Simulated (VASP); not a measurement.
# TiSi12N16 (a cell with a defect) in VASP: a series of runs, part 2 of 2

VASP 6.6.1.

## Step 3: Single point, PBE

INCAR reads:

```
SYSTEM = TiSi12N16
PREC = Accurate
ENCUT = 520
EDIFF = 1E-6
ISMEAR = -1
SIGMA = 0.01
LREAL = .FALSE.
LASPH = .TRUE.
NELM = 120
ALGO = Normal
ISIF = 2
LWAVE = .FALSE.
LCHARG = .FALSE.
GGA = PE
NBANDS = 90
GGA_COMPAT = .FALSE.
```

KPOINTS reads:

```
Automatic mesh
0
G
  1 1 1
  0 0 0
```

POSCAR reads:

```
TiSi12N16
1.0
    7.6633883300      0.0000000000      0.0000000000
   -3.8316941700      6.6366889800      0.0000000000
    0.0000000000      0.0000000000      5.8522780000
Si N Ti
12 16 1
Direct
    0.2266836339      0.8193095239      0.3721541151
    0.4065968111      0.2266040333      0.1274915626
    0.8193814503      0.5919123551      0.1274708081
    0.1792109225      0.4065140439      0.3721401126
    0.5920050868      0.7718264496      0.3721195755
    0.7719300890      0.1791271617      0.1274904021
    0.2235132915      0.8212818416      0.8785985822
    0.4014661135      0.2234396088      0.6210259593
    0.8213162299      0.5970313570      0.6210036205
    0.1772617054      0.4014082437      0.8786037997
    0.5971275535      0.7750110901      0.8785943129
    0.7750713146      0.1771604589      0.6210062089
    0.3326315998      0.6658862274      0.3778407548
    0.6659754825      0.3325491663      0.1218241680
    0.9642798856      0.6671055733      0.3736381195
    0.2963696530      0.9641957580      0.1259952528
    0.6671654499      0.7020997445      0.1259621877
    0.3314246840      0.2963329722      0.3736466529
    0.0343304298      0.3313198648      0.1259768280
    0.7022736503      0.0342357187      0.3736152135
    0.3326304200      0.6659071464      0.8774517431
    0.6659677129      0.3325473106      0.6221564745
    0.9584952673      0.6779970084      0.8756413208
    0.2797316895      0.9584420865      0.6239570202
    0.6780571187      0.7187797098      0.6239558696
    0.3205204921      0.2796506766      0.8756592052
    0.0400770905      0.3204742255      0.6239652021
    0.7188268096      0.0400209340      0.8756652972
   -0.0007212394     -0.0007675588     -0.2502018505
```

Potentials or basis: VASP PAW PBE potentials, release 64 (Si, N, Ti_sv).

Run with:

```bash
> cat potpaw_PBE.64/Si/POTCAR potpaw_PBE.64/N/POTCAR potpaw_PBE.64/Ti_sv/POTCAR > POTCAR
> mpirun -np 1 vasp_gam > vasp.out
```

OUTCAR:

```text
SYSTEM = TiSi12N16
   PREC = Accurate
   ENCUT = 520
   EDIFF = 1E-6
   ISMEAR = -1
   LREAL = .FALSE.
   LASPH = .TRUE.
   NELM = 120
   ISIF = 2
   GGA = PE

 ion  position               nearest neighbor table
   1  0.227  0.819  0.372-  13 1.73  16 1.73  24 1.74  15 1.75   7 2.89   7 2.96   4 3.00   5 3.00
                             8 3.06   9 3.06   2 3.06   3 3.06
   2  0.407  0.227  0.127-  14 1.73  18 1.73  26 1.74  16 1.75   8 2.89   8 2.96   3 3.00   6 3.00
                            10 3.06   7 3.06   4 3.06   1 3.06
   3  0.819  0.592  0.127-  14 1.73  15 1.73  23 1.74  17 1.75   9 2.89   9 2.96   2 3.00   6 3.00
                             7 3.06  11 3.06   5 3.06   1 3.06
   4  0.179  0.407  0.372-  13 1.73  19 1.73  27 1.74  18 1.75  10 2.89  10 2.96   5 3.00   1 3.00
                            12 3.06   8 3.06   6 3.06   2 3.06
   5  0.592  0.772  0.372-  13 1.73  17 1.73  25 1.74  20 1.75  11 2.89  11 2.96   4 3.00   1 3.00
                             9 3.06  12 3.06   3 3.06   6 3.06
   6  0.772  0.179  0.127-  14 1.73  20 1.73  28 1.74  19 1.75  12 2.89  12 2.96   3 3.00   2 3.00
                            11 3.06  10 3.06   4 3.06   5 3.06
   7  0.224  0.821  0.879-  16 1.73  24 1.75  23 1.76  21 1.76  29 2.78   1 2.89   1 2.96  10 3.06
                            11 3.06   3 3.06   2 3.06   8 3.07   9 3.07
   8  0.401  0.223  0.621-  18 1.73  26 1.75  24 1.76  22 1.76  29 2.78   2 2.89   2 2.96   9 3.06
                            12 3.06   1 3.06   4 3.06   7 3.07  10 3.07
   9  0.821  0.597  0.621-  15 1.73  23 1.75  25 1.76  22 1.76  29 2.78   3 2.89   3 2.96   8 3.06
[... 8 lines left out ...]
  14  0.666  0.333  0.122-   3 1.73   6 1.73   2 1.73
  15  0.964  0.667  0.374-   9 1.73   3 1.73   1 1.75
  16  0.296  0.964  0.126-   7 1.73   1 1.73   2 1.75
  17  0.667  0.702  0.126-  11 1.73   5 1.73   3 1.75
  18  0.331  0.296  0.374-   8 1.73   2 1.73   4 1.75
[... 8 lines left out ...]
  27  0.040  0.320  0.624-   4 1.74  10 1.75  12 1.76
  28  0.719  0.040  0.876-   6 1.74  12 1.75  11 1.76
  29  0.999  0.999  0.750-  12 2.78  11 2.78  10 2.78   8 2.78   7 2.78   9 2.78

  LATTYP: Found a hexagonal cell.
 ALAT       =     7.6633883300
 C/A-ratio  =     0.7636671597

  Lattice vectors:

 A1 = (   7.6633883300,   0.0000000000,   0.0000000000)
 A2 = (  -3.8316941700,   6.6366889800,   0.0000000000)
[... 186 lines left out ...]
   IVDW    =     0    specifies the selected vdW correction
   LEPSILON=     F    determine dielectric tensor
   LRPA    =     F    only Hartree local field effects (RPA)
 non-spin polarized calculation
  energy-cutoff  :      520.00
  volume of cell :      297.64
 maximum number of plane-waves:      3980
 NGX is ok and might be reduce to    60
   NGX = 29   NGY = 29   NGZ = 21

 number of electron     139.9999989 magnetization

 Free energy of the ion-electron system (eV)
  ---------------------------------------------------
  ext. energy  EPLUGINS =         0.00000000
  ---------------------------------------------------
  free energy    TOTEN  =      -229.04324373 eV

  energy without entropy =     -229.04324373  energy(sigma->0) =     -229.04324373

 E-fermi :  10.2221     XC(G=0): -11.0890

 val. band max:        9.9428076119   @ k =   0.0000   0.0000   0.0000
 cond. band min:      10.6673413247   @ k =   0.0000   0.0000   0.0000
 fundamental gap:      0.7245337129
 Fermi energy:        10.2221088690

 k-point     1 :       0.0000    0.0000    0.0000
  band No.  band energies     occupation
      1     -46.4818      2.00000
      2     -23.0292      2.00000
      3     -22.7909      2.00000
      4     -22.7908      2.00000
      5     -10.8708      2.00000
      6      -9.5429      2.00000
[... 74 lines left out ...]
     81      12.4683      0.00000
     82      12.9763      0.00000
 [bands above 82 left out]

------------------------ aborting loop because EDIFF is reached ----------------------------------------

  FORCE on cell =-STRESS in cart. coord.  units (eV):
  Direction    XX          YY          ZZ          XY          YZ          ZX
  --------------------------------------------------------------------------------------
  -------------------------------------------------------------------------------------
  Total       -8.6435809     -8.6289548     38.2602056     -0.0014238     -0.0038440     -0.0038049
  in kB      -46.5272130    -46.4484825    205.9494490     -0.0076639     -0.0206917     -0.0204811
  external PRESSURE =      37.6579178 kB  Pullay stress =       0.0000000 kB

 VOLUME and BASIS-vectors are now :
 -----------------------------------------------------------------------------
  energy-cutoff  :      520.00
  volume of cell :      297.64
      direct lattice vectors                 reciprocal lattice vectors
     7.663388330  0.000000000  0.000000000     0.130490582  0.075338772  0.000000000
    -3.831694170  6.636688980  0.000000000     0.000000000  0.150677545  0.000000000
     0.000000000  0.000000000  5.852278000     0.000000000  0.000000000  0.170873632

 POSITION                                       TOTAL-FORCE (eV/Angst)
 -----------------------------------------------------------------------------------
     -1.40218      5.43750      2.17795        -0.007604      0.000580      0.000184
      2.24763      1.50390      0.74612        -0.004691     -0.004483     -0.001974
      4.01121      3.92834      0.74599        -0.000818      0.008782     -0.000799
     -0.18427      2.69791      2.17787         0.000421     -0.005958      0.003147
      1.57936      5.12237      2.17775         0.004155      0.003935      0.002077
      5.22924      1.18881      0.74611         0.005421      0.000312     -0.004358
[... 21 lines left out ...]
      5.35530      0.26561      5.12464        -0.009999     -0.001347      0.000327
      3.82911      6.63159      4.38803         0.000856     -0.000306      0.000609
 -----------------------------------------------------------------------------------
    total drift:                               -0.000130     -0.000373     -0.000089

  FREE ENERGIE OF THE ION-ELECTRON SYSTEM (eV)
  ---------------------------------------------------
  free  energy   TOTEN  =      -229.0432437279 eV

  energy  without entropy=     -229.0432437279  energy(sigma->0) =     -229.04324373
```

stdout:

```text
POSCAR found type information on POSCAR SiN Ti
 POSCAR found :  3 types and      29 ions
 scaLAPACK will be used
 -----------------------------------------------------------------------------
|                                                                             |
|                                                                             |
|     You have a (more or less) 'large supercell' and for larger cells it     |
|     might be more efficient to use real-space projection operators.         |
|     Therefore, try LREAL= Auto in the INCAR file.                           |
|     Mind: For very accurate calculation, you might also keep the            |
|     reciprocal projection scheme (i.e. LREAL=.FALSE.).                      |
|                                                                             |
 -----------------------------------------------------------------------------

 LDA part: xc-table for (Slater+PW92), standard interpolation
 POSCAR, INCAR and KPOINTS ok, starting setup
 FFT: planning ... GRIDC
 FFT: planning ... GRID_SOFT
 FFT: planning ... GRID
 WAVECAR not read
 entering main loop
```

Wall time 90 s (1 thread of Intel Xeon Platinum 8375C at 2.90GHz (Ice Lake), shared host); peak memory 0.4 GiB.

What came out:

* Free energy: -229.0432 eV
* Pressure: 3.8 GPa
* Largest force: 0.013 eV/Å

Forces on the atoms (eV/Å):
```
Si  -0.008  0.001  0.000
Si  -0.005 -0.004 -0.002
Si  -0.001  0.009 -0.001
Si   0.000 -0.006  0.003
Si   0.004  0.004  0.002
Si   0.005  0.000 -0.004
Si  -0.007  0.000 -0.003
Si  -0.003 -0.003  0.002
Si   0.001  0.007  0.004
Si   0.001 -0.006 -0.005
Si   0.003  0.004 -0.003
Si   0.007  0.001  0.005
N    0.000  0.001 -0.004
N   -0.001 -0.002  0.002
N   -0.001  0.000 -0.005
N    0.000  0.002  0.004
N    0.001  0.000  0.005
N   -0.001 -0.001 -0.005
N   -0.001  0.000  0.005
N   -0.002 -0.002 -0.001
N    0.001 -0.001  0.003
N   -0.003 -0.002 -0.003
N    0.006 -0.010  0.002
N    0.012 -0.001 -0.001
N   -0.005 -0.010 -0.002
N    0.006  0.011  0.003
N   -0.003  0.010 -0.002
N   -0.010 -0.001  0.000
Ti   0.001  0.000  0.001
```

Caveat: the k points lie up to 1.07 Å⁻¹ apart, too coarse for converged energies, forces and pressures.
